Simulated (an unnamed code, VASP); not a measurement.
**Two plane-wave programs on Mo**

Contents of INCAR:

```
ALGO = Normal ; EDIFF = 1E-6
ENCUT = 520 ; GGA = CA
ISIF = 2 ; ISMEAR = 0
LASPH = True ; LCHARG = False
LREAL = False ; LWAVE = False
NBANDS = 13 ; NELM = 80
PREC = Accurate ; SIGMA = 0.3
```

Contents of KPOINTS:

```
k-points
0
Gamma
  14 14 14
```

POSCAR

```
Mo
1.0
   -1.5565618036      1.5565618036      1.5565618036
    1.5565618036     -1.5565618036      1.5565618036
    1.5565618036      1.5565618036     -1.5565618036
Mo
1
Direct
    0.0000000000      0.0000000000      0.0000000000
```

Input for the unnamed code:

```yaml
crystal:
  lattice:
    - [-1.5565618036, 1.5565618036, 1.5565618036]
    - [1.5565618036, -1.5565618036, 1.5565618036]
    - [1.5565618036, 1.5565618036, -1.5565618036]
  atoms:
    - { symbol: Mo, position: [0.0, 0.0, 0.0] }
hamiltonian:
  xc: lda
  pseudopotentials:
    kind: paw
    paw:
      Mo: "pseudopotentials/Mo.paw"
basis:
  ecutwfc: 420
  fft_grid_basis: typed
kpoints:
  mp_grid: { grid: [14, 14, 14], shift: [0, 0, 0] }
magnetization:
  spin_polarized: false
scf:
  occupations: { method: gaussian, width: 0.3 }
  lower_state_search: "off"
output:
  stress: true
  write_density: true
  write_potential: true
  elf: true
  volumetric_format: npy
```

Alike in both runs: task single point; functional LDA; k mesh 14 × 14 × 14; occupations gaussian, width 0.3 eV; no spin polarisation.

|  | VASP | unnamed code |
| --- | --- | --- |
| version | VASP 6.6.1 | unnamed code |
| potentials or method | VASP PAW LDA potentials, release 64 (Mo_sv), cutoff 520 eV | plane waves (420 eV) with PAW, scalar-relativistic |
| valence electrons in the cell | 14 | 14 |

The unnamed code gave:

- pressure (GPa): 0.0

Task: What did VASP give for the same quantities?

Result: Pressure (GPa): 1.2.

LDA's correlation is that of Perdew and Zunger in VASP and of Perdew and Wang (1992) in the unnamed code.

How long it took:

|  | unnamed code | VASP |
| --- | --- | --- |
| wall time | 0.94 s | not given |
| run on | 2 threads | 1 core |
| processor | Arm Neoverse V1 | AMD EPYC 7R13 |
| launch command | `dft run input.yaml --threads 2 --pin off --max-ram 5120MiB --backend cpu --events-out ev --progress --plain --runs-dir out` | `mpirun -np 1 vasp_std > vasp.out` |

Each run was timed once on a shared host, so it is rough. A time includes anything else that the run computed. The unnamed code was a development build. These times show the scale of the cost.
